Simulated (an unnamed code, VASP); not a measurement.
Ga3AsP2 in VASP and in the unnamed code

```
CELL_PARAMETERS angstrom
-1.97531 1.97531 8.36572
1.97531 -1.97531 8.36572
1.97531 1.97531 -8.36572
ATOMIC_POSITIONS crystal
Ga 0.83745 0.83745 0.00000
Ga 0.50000 0.50000 0.00000
Ga 0.16255 0.16255 0.00000
P 0.41869 0.91869 0.50000
P 0.08131 0.58131 0.50000
As 0.75000 0.25000 0.50000
```

Alike in both runs: functional PBE; k mesh 6 × 6 × 6; occupations gaussian, width 0.1 eV; no spin polarisation.

The unnamed code relaxed the structure, and its values are those at the end. VASP's run is a single point on that final structure, the one shown.

|  | VASP | unnamed code |
| --- | --- | --- |
| version | VASP 6.6.1 | unnamed code |
| potentials or method | VASP PAW PBE potentials, release 64 (Ga_d, P, As) | scalar-relativistic, plane waves, PAW |
| plane-wave cutoff (eV) | 520 | 420 |
| valence electrons in the cell | 54 | 64 |

|  | VASP | unnamed code | unnamed code less VASP |
| --- | --- | --- | --- |
| gap on the k mesh at the Fermi level (eV) | 1.05 | 1.05 | +0.002 |
| least direct gap on the mesh (eV) | 1.05 | 1.05 | +0.002 |
| pressure (GPa) | 0.1 | 0.0 | -0.08 |
| rms of the force components (eV/Å) | 0.006 | 0.001 | -0.0050 |

VASP's potentials hold 54 valence electrons a cell and the unnamed code's 64, so a difference there can come from the potentials and not from the codes.

Time and hardware:

- unnamed code: 138 s of wall time on 1 thread of an Intel Xeon at 2.5 GHz (Skylake/Cascade Lake), started by `dft run input.yaml --threads 1 --pin off --max-ram 2560MiB --backend cpu --events-out ev --progress --plain --runs-dir out`.

Each time is that of a single run on a shared host, so it is rough. The unnamed code's time covers its whole relaxation, of 5 steps. The unnamed code was a development build.
